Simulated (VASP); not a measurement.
Here is a VASP 6.6.1 calculation.

INCAR

```
SYSTEM = Fe
ALGO = Normal
EDIFF = 1E-6
ENCUT = 690
GGA = PE
GGA_COMPAT = .False.
ISIF = 2
ISMEAR = 0
ISPIN = 2
LASPH = .True.
LCHARG = .True.
LELF = .True.
LMAXMIX = 4
LORBIT = 11
LREAL = .False.
LVHAR = .True.
LWAVE = .False.
MAGMOM = 3.2 3.2
NBANDS = 27
NELM = 200
PREC = Accurate
SIGMA = 0.1
```

File KPOINTS:

```
k-points
0
Gamma
  9 9 4
  0 0 0
```

The input POSCAR:

```
Fe
1.0
    2.5216045073      0.0000000000      0.0000000000
   -1.2608022537      2.1837735616      0.0000000000
    0.0000000000      0.0000000000      4.3874310984
Fe
2
Direct
    0.3333333333      0.6666666667      0.2500000000
    0.6666666667      0.3333333333      0.7500000000
```

Potentials or basis: VASP PAW PBE potentials, release 64 (Fe_sv).

Command:

```console
$ cat potpaw_PBE.64/Fe_sv/POTCAR > POTCAR
$ mpirun -np 1 vasp_std > vasp.out
```

Question: Estimate the site moments.

Answer: Fe +2.54 μB.

Question: Predict the pressure.

Answer: -1.5 GPa.

Stress tensor (GPa, compression positive):
```
-1.58  0.00  0.00
 0.00 -1.58  0.00
 0.00  0.00 -1.34
```

Timing: the PBE single point behind this (2 atoms in its input) needed 61 s (wall time) on one MPI rank of AMD EPYC 7R13 (Zen 3). The host was shared with other jobs, which can slow a run.
